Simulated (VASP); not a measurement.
# Al5Rh (F-43m) in VASP: single point with PBE

Aim: the single point of Al5Rh with PBE.

Program: VASP 6.6.1. These are calculated values, not measurements. Logs are shortened: lines on timing, memory, paths and dates and some standing lists are left out, and cuts for length are marked.

## 1. The cell of the first run

Symmetry: F-43m, No. 216, cubic system. Conventional cell: a = 7.265 Å, b = 7.265 Å, c = 7.265 Å, α = 90.00°, β = 90.00°, γ = 90.00°. Within 4.0 Å of Al (site symmetry -43m) lie 12 Al at 3.01 Å and 4 Rh at 3.15 Å. Al (site symmetry 3m) has 9 Al at 2.57 to 3.01 Å and 3 Rh at 3.01 Å within 3.4 Å. Within 4.0 Å of Rh (site symmetry -43m) lie 16 Al at 3.01 to 3.15 Å.

The cell was generated, and may not be a known phase.

## 2. Single point, PBE, collinear spin, ferromagnetic start

File INCAR:

```
SYSTEM = Al5Rh
PREC = Accurate
ENCUT = 500
EDIFF = 1E-6
ISMEAR = 0
SIGMA = 0.1
LREAL = .FALSE.
LASPH = .TRUE.
NELM = 200
ALGO = Normal
ISIF = 2
LWAVE = .FALSE.
LCHARG = .TRUE.
ISPIN = 2
MAGMOM = 0 0 0 0 0 1
LORBIT = 11
LMAXMIX = 4
GGA = PE
LELF = .TRUE.
LVHAR = .TRUE.
NBANDS = 28
GGA_COMPAT = .FALSE.
```

File KPOINTS:

```
Automatic mesh
0
G
  4 4 4
  0 0 0
```

File POSCAR:

```
Al5Rh
1.0
    0.0000000000      3.6322918600      3.6322918600
    3.6322918600      0.0000000000      3.6322918600
    3.6322918600      3.6322918600      0.0000000000
Al Rh
5 1
Direct
    0.7500000000      0.7500000000      0.7500000000
    0.3749198113      0.3749198113      0.8752405662
    0.3749198113      0.8752405662      0.3749198113
    0.3749198113      0.3749198113      0.3749198113
    0.8752405662      0.3749198113      0.3749198113
    0.0000000000      0.0000000000      0.0000000000
```

Potentials or basis: VASP PAW PBE potentials, release 64 (Al, Rh_pv).

On the command line:

```
> cat potpaw_PBE.64/Al/POTCAR potpaw_PBE.64/Rh_pv/POTCAR > POTCAR
> mpirun -np 1 vasp_std > vasp.out
```

OUTCAR:

```text
SYSTEM = Al5Rh
   PREC = Accurate
   ENCUT = 500
   EDIFF = 1E-6
   ISMEAR = 0
   LREAL = .FALSE.
   LASPH = .TRUE.
   NELM = 200
   ISIF = 2
   ISPIN = 2
   LORBIT = 11
   GGA = PE

 ion  position               nearest neighbor table
   1  0.750  0.750  0.750-   2 3.01   3 3.01   5 3.01   4 3.01   4 3.01   4 3.01   3 3.01   2 3.01
                             5 3.01   2 3.01   3 3.01   5 3.01   6 3.15   6 3.15   6 3.15   6 3.15
   2  0.375  0.375  0.875-   3 2.57   4 2.57   5 2.57   3 2.57   5 2.57   4 2.57   6 3.01   6 3.01
                             6 3.01   1 3.01   1 3.01   1 3.01
   3  0.375  0.875  0.375-   2 2.57   4 2.57   5 2.57   5 2.57   2 2.57   4 2.57   6 3.01   6 3.01
                             6 3.01   1 3.01   1 3.01   1 3.01
   4  0.375  0.375  0.375-   2 2.57   3 2.57   5 2.57   5 2.57   3 2.57   2 2.57   6 3.01   6 3.01
                             6 3.01   1 3.01   1 3.01   1 3.01
   5  0.875  0.375  0.375-   2 2.57   3 2.57   4 2.57   3 2.57   2 2.57   4 2.57   6 3.01   6 3.01
                             6 3.01   1 3.01   1 3.01   1 3.01
   6  0.000  0.000  0.000-   3 3.01   5 3.01   2 3.01   5 3.01   2 3.01   3 3.01   4 3.01   4 3.01
                             4 3.01   2 3.01   3 3.01   5 3.01   1 3.15   1 3.15   1 3.15   1 3.15

  LATTYP: Found a face centered cubic cell.
 ALAT       =     7.2645837200

  Lattice vectors:

 A1 = (   0.0000000000,   3.6322918600,   3.6322918600)
 A2 = (   3.6322918600,   0.0000000000,   3.6322918600)
 A3 = (   3.6322918600,   3.6322918600,   0.0000000000)

Analysis of symmetry for initial positions (statically):
=====================================================================
 Subroutine PRICEL returns:
 Original cell was already a primitive cell.

 Routine SETGRP: Setting up the symmetry group for a
 face centered cubic supercell.

 Subroutine GETGRP returns: Found 24 space group operations
 (whereof 24 operations were pure point group operations)
 out of a pool of 48 trial point group operations.

The static configuration has the point symmetry T_d .

Analysis of symmetry for dynamics (positions and initial velocities):
=====================================================================
 Subroutine PRICEL returns:
 Original cell was already a primitive cell.

 Routine SETGRP: Setting up the symmetry group for a
 face centered cubic supercell.

 Subroutine GETGRP returns: Found 24 space group operations
 (whereof 24 operations were pure point group operations)
 out of a pool of 48 trial point group operations.

The dynamic configuration has the point symmetry T_d .

Analysis of structural, dynamic, and magnetic symmetry:
=====================================================================
 Subroutine PRICEL returns:
 Original cell was already a primitive cell.

 Routine SETGRP: Setting up the symmetry group for a
 face centered cubic supercell.

 Subroutine GETGRP returns: Found 24 space group operations
 (whereof 24 operations were pure point group operations)
 out of a pool of 48 trial point group operations.

The overall configuration has the point symmetry T_d .

 Subroutine INISYM returns: Found 24 space group operations
 (whereof 24 operations are pure point group operations),
 and found     1 'primitive' translations

----------------------------------------------------------------------------------------

                                     Primitive cell

  volume of cell :      95.8456

  direct lattice vectors                    reciprocal lattice vectors
     0.000000000  3.632291860  3.632291860    -0.137654137  0.137654137  0.137654137
     3.632291860  0.000000000  3.632291860     0.137654137 -0.137654137  0.137654137
     3.632291860  3.632291860  0.000000000     0.137654137  0.137654137 -0.137654137

  length of vectors
     5.136836411  5.136836411  5.136836411     0.238423959  0.238423959  0.238423959

  position of ions in fractional coordinates (direct lattice)
     0.750000000  0.750000000  0.750000000
     0.374919811  0.374919811  0.875240566
     0.374919811  0.875240566  0.374919811
     0.374919811  0.374919811  0.374919811
     0.875240566  0.374919811  0.374919811
[... 45 lines left out ...]
  0.500000  0.500000  0.000000      3.000000
 -0.250000  0.500000  0.250000      6.000000
   k-points           NKPTS =      8   k-points in BZ     NKDIM =      8   number of bands    NBANDS=     28
   number of dos      NEDOS =    301   number of ions     NIONS =      6
   total plane-waves  NPLWV =  64000
   dimension x,y,z NGX =    40 NGY =   40 NGZ =   40
   dimension x,y,z NGXF=    80 NGYF=   80 NGZF=   80
   ions per type =               5   1
   NGX,Y,Z   is equivalent  to a cutoff of  12.95, 12.95, 12.95 a.u.
   NGXF,Y,Z  is equivalent  to a cutoff of  25.89, 25.89, 25.89 a.u.
 SYSTEM =  Al5Rh
   PREC   = accura    normal or accurate (medium, high low for compatibility)
   ISTART =      0    job   : 0-new  1-cont  2-samecut
   ICHARG =      2    charge: 1-file 2-atom 10-const
   ISPIN  =      2    spin polarized calculation?
   LNONCOLLINEAR =      F non collinear calculations
   LSORBIT =      F    spin-orbit coupling
   LASPH  =      T    aspherical Exc in radial PAW
   ENCUT  =  500.0 eV  36.75 Ry    6.06 a.u.   9.37  9.37  9.37*2*pi/ulx,y,z
   NELM   =    200;   NELMIN=  2; NELMDL= -5     # of ELM steps
   EDIFF  = 0.1E-05   stopping-criterion for ELM
   LREAL  =      F    real-space projection
   EDIFFG = 0.1E-04   stopping-criterion for IOM
   NSW    =      0    number of steps for IOM
   IBRION =     -1    ionic relax: 0-MD 1-quasi-New 2-CG
   NFREE  =      0    steps in history (QN), initial steepest desc. (CG)
   ISIF   =      2    stress and relaxation
   ISYM   =      2    0-nonsym 1-usesym 2-fastsym
   POTIM  = 0.5000    time-step for ionic-motion
   TEBEG  =    0.0;   TEEND  =   0.0 temperature during run
   PSTRESS=    0.0 pullay stress
   NELECT =      30.0000    total number of electrons
   NUPDOWN=      -1.0000    fix difference up-down
   EMIN   =  10.00;   EMAX   =-10.00  energy-range for DOS
   EFERMI =   0.00;   METHOD = LEGACY
   ISMEAR =     0;   SIGMA  =   0.10  broadening in eV -4-tet -1-fermi 0-gaus
   EFERMI_NEDOS =   21; number of points for ismear=-14 and -15
   IALGO  =     38    algorithm
   IMIX   =      4    mixing-type and parameters
     AMIX     =   0.40;   BMIX     =  1.00
     AMIX_MAG =   1.60;   BMIX_MAG =  1.00
  volume/ion in A,a.u.               =      15.97       107.80
  Fermi-wavevector in a.u.,A,eV,Ry     =   1.111539  2.100503 16.810241  1.235518
  Thomas-Fermi vector in A             =   2.248103
   LORBIT       =     11    0 simple, 1 ext, 2 COOP (PROOUT), +10 PAW based schemes
   GGA     = PE    functional components
   LHFCALC =     F    Hartree Fock is set to
   AEXX    =    0.0000 exact exchange contribution
   IVDW    =     0    specifies the selected vdW correction
   LEPSILON=     F    determine dielectric tensor
   LRPA    =     F    only Hartree local field effects (RPA)
 spin polarized calculation
 Gauss-broadening in eV      SIGMA  =   0.10
  energy-cutoff  :      500.00
  volume of cell :       95.85
 maximum number of plane-waves:      2468
 NGX is ok and might be reduce to    40

 number of electron      30.0000005 magnetization       0.3294927

 Free energy of the ion-electron system (eV)
  ---------------------------------------------------
  ext. energy  EPLUGINS =         0.00000000
  ---------------------------------------------------
  free energy    TOTEN  =       -25.72582280 eV

  energy without entropy =      -25.68454131  energy(sigma->0) =      -25.70518206

 E-fermi :   8.8662     XC(G=0): -10.7439

 val. band max:        8.8453307371   @ k =   0.5000   0.2500   0.0000
 cond. band min:       8.8717897534   @ k =  -0.2500   0.5000   0.2500
 fundamental gap:      0.0264590163
 Fermi energy:         8.8662121987

 spin component 1

 k-point     1 :       0.0000    0.0000    0.0000
  band No.  band energies     occupation
      1     -37.6036      1.00000
      2     -37.6036      1.00000
      3     -37.6036      1.00000
      4      -2.5742      1.00000
      5       3.7515      1.00000
      6       4.3398      1.00000
[... 229 lines left out ...]
     26      16.2798      0.00000
     27      16.4961      0.00000
 Fermi energy:         8.8662121987

 spin component 2

 k-point     1 :       0.0000    0.0000    0.0000
  band No.  band energies     occupation
      1     -37.4993      1.00000
      2     -37.4993      1.00000
      3     -37.4993      1.00000
      4      -2.5273      1.00000
      5       3.7928      1.00000
      6       4.3983      1.00000
[... 229 lines left out ...]
     26      16.3162      0.00000
     27      16.5450      0.00000
 [bands above 27 left out]

------------------------ aborting loop because EDIFF is reached ----------------------------------------

  FORCE on cell =-STRESS in cart. coord.  units (eV):
  Direction    XX          YY          ZZ          XY          YZ          ZX
  --------------------------------------------------------------------------------------
  -------------------------------------------------------------------------------------
  Total        0.0033383      0.0033383      0.0033383      0.0000000      0.0000000      0.0000000
  in kB        0.0558031      0.0558031      0.0558031      0.0000000      0.0000000      0.0000000
  external PRESSURE =       0.0558031 kB  Pullay stress =       0.0000000 kB

 VOLUME and BASIS-vectors are now :
 -----------------------------------------------------------------------------
  energy-cutoff  :      500.00
  volume of cell :       95.85
      direct lattice vectors                 reciprocal lattice vectors
     0.000000000  3.632291860  3.632291860    -0.137654137  0.137654137  0.137654137
     3.632291860  0.000000000  3.632291860     0.137654137 -0.137654137  0.137654137
     3.632291860  3.632291860  0.000000000     0.137654137  0.137654137 -0.137654137

 POSITION                                       TOTAL-FORCE (eV/Angst)
 -----------------------------------------------------------------------------------
      5.44844      5.44844      5.44844        -0.000000      0.000000     -0.000000
      4.54095      4.54095      2.72364         0.004666      0.004666     -0.004666
      4.54095      2.72364      4.54095         0.004666     -0.004666      0.004666
      2.72364      2.72364      2.72364        -0.004666     -0.004666     -0.004666
      2.72364      4.54095      4.54095        -0.004666      0.004666      0.004666
      0.00000      0.00000      0.00000        -0.000000      0.000000     -0.000000
 -----------------------------------------------------------------------------------
    total drift:                               -0.000000     -0.000000     -0.000000

  FREE ENERGIE OF THE ION-ELECTRON SYSTEM (eV)
  ---------------------------------------------------
  free  energy   TOTEN  =       -25.7258227976 eV

  energy  without entropy=      -25.6845413146  energy(sigma->0) =      -25.70518206

 total charge

# of ion       s       p       d       tot
------------------------------------------
    1        0.441   0.272   0.000   0.713
    2        0.421   0.394   0.000   0.815
    3        0.421   0.394   0.000   0.815
    4        0.421   0.394   0.000   0.815
    5        0.421   0.394   0.000   0.815
    6        0.262   6.161   7.192  13.615
--------------------------------------------------
tot          2.388   8.010   7.192  17.589

 magnetization (x)

# of ion       s       p       d       tot
------------------------------------------
    1        0.008   0.005   0.000   0.013
    2        0.007   0.005   0.000   0.012
    3        0.007   0.005   0.000   0.012
    4        0.007   0.005   0.000   0.012
    5        0.007   0.005   0.000   0.012
    6        0.004   0.000   0.128   0.132
--------------------------------------------------
tot          0.041   0.024   0.128   0.192
```

It took 80 s on 1 thread of Intel Xeon 8481C, shared host; peak memory 0.28 GiB.

Results:

* Free energy: -25.7258 eV
* Pressure: 0.0 GPa
* Largest force: 0.008 eV/Å
* Net moment: 0.33 μB per cell
* Site moments: Al +0.01; Rh +0.13 μB
* Valence electrons inside the program's atomic spheres: Al 0.71, 0.81 (each value once); Rh 13.62

Forces on the atoms (eV/Å):
```
Al   0.000  0.000  0.000
Al   0.005  0.005 -0.005
Al   0.005 -0.005  0.005
Al  -0.005 -0.005 -0.005
Al  -0.005  0.005  0.005
Rh   0.000  0.000  0.000
```

Caveat: the k points lie up to 0.37 Å⁻¹ apart; a moment this small can come from the mesh or the smearing.
